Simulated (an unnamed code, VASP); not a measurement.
Two plane-wave programs on SnO

File POSCAR:

```
SnO
1.0
    3.6023749696      0.0000000000      0.0000000000
    0.0000000000      3.5660169466      0.0000000000
    0.0000000000      0.0000000000     27.7045215992
Sn O
2 2
Direct
    0.3000000000      0.0000000000      0.3872289141
    0.8000000000      0.5000000000      0.2985797158
    0.3000000000      0.5000000000      0.3424297212
   -0.2000000000      0.0000000000      0.3433789087
```

Contents of INCAR.step1:

```
PREC = Accurate
ENCUT = 580
ISMEAR = 0
SIGMA = 0.01
LREAL = False
LASPH = True
NELM = 120
LDIPOL = True
IDIPOL = 3
DIPOL = 0.5 0.5 0.343
NBANDS = 28
GGA = PE
ALGO = Normal
EDIFF = 1E-5
LWAVE = True
LCHARG = False
GGA_COMPAT = False
NELMDL = -8
```

The input INCAR.step2:

```
PREC = Accurate
ENCUT = 580
EDIFF = 1E-6
ISMEAR = 0
SIGMA = 0.01
LREAL = False
LASPH = True
NELM = 120
ALGO = Normal
ISIF = 2
LWAVE = False
LCHARG = True
LDIPOL = True
IDIPOL = 3
DIPOL = 0.5 0.5 0.343
METAGGA = R2SCAN
LMIXTAU = True
LELF = True
LVHAR = True
LVACPOTAV = True
NBANDS = 28
ISTART = 1
GGA_COMPAT = False
```

The input KPOINTS:

```
regular mesh
0
Gamma
  8 8 1
```

Input for the unnamed code:

```yaml
crystal:
  lattice:
    - [3.6023749696, 0.0, 0.0]
    - [0.0, 3.5660169466, 0.0]
    - [0.0, 0.0, 27.7045215992]
  atoms:
    - { symbol: Sn, position: [0.3, 0.0, 0.3872289141] }
    - { symbol: O, position: [0.3, 0.5, 0.3424297212] }
    - { symbol: Sn, position: [0.8, 0.5, 0.2985797158] }
    - { symbol: O, position: [-0.2, 0.0, 0.3433789087] }
  periodic: [true, true, false]
kpoints:
  mp_grid: { grid: [8, 8, 1] }
  band_path:
    path:
      - [0.0, 0.0, 0.0]
      - [0.5, 0.0, 0.0]
      - [0.5, 0.5, 0.0]
      - [0.0, 0.5, 0.0]
      - [0.265625, 0.296875, 0.0]
    npoints: 1
hamiltonian:
  xc: r2scan
scf:
  occupations: { method: fixed }
  n_extra_bands: 5
output:
  forces: true
  stress: true
  eigenvalues: true
  write_density: true
  write_potential: true
  elf: true
  volumetric_format: npy
```

Change from the starting cell: hydrostatic strain -5.0%.

Alike in both runs: task single point; functional r2SCAN; k mesh 8 × 8 × 1; no spin polarisation.

|  | VASP | unnamed code |
| --- | --- | --- |
| version | VASP 6.6.1 | unnamed code |
| potentials or method | VASP PAW PBE potentials, release 64 (Sn_d, O) | plane waves, PAW |
| plane-wave cutoff (eV) | 580 | 500 |
| occupations | gaussian, width 0.01 eV | fixed |
| valence electrons in the cell | 40 | 40 |

```tsv
	VASP	unnamed code	unnamed code less VASP
gap on the k mesh at the Fermi level (eV)	3.32	3.33	+0.012
rms of the force components (eV/Å)	0.071	0.000	-0.0709
```

VASP's potentials were made for PBE, not for r2SCAN. The unnamed code's warnings: slab cell height set, xc potential rough in thin density.

How long it took:

- unnamed code: 16 s of wall time on 4 threads of an Arm Neoverse V1, started by `dft run input.yaml --threads 4 --pin off --max-ram 5529MiB --backend cpu --events-out ev --progress --plain --runs-dir out`.

Each time is that of a single run on a host shared with other jobs, which can slow it. A run may also have computed things that aren't shown. The unnamed code was a development build. These times show the scale of the cost.
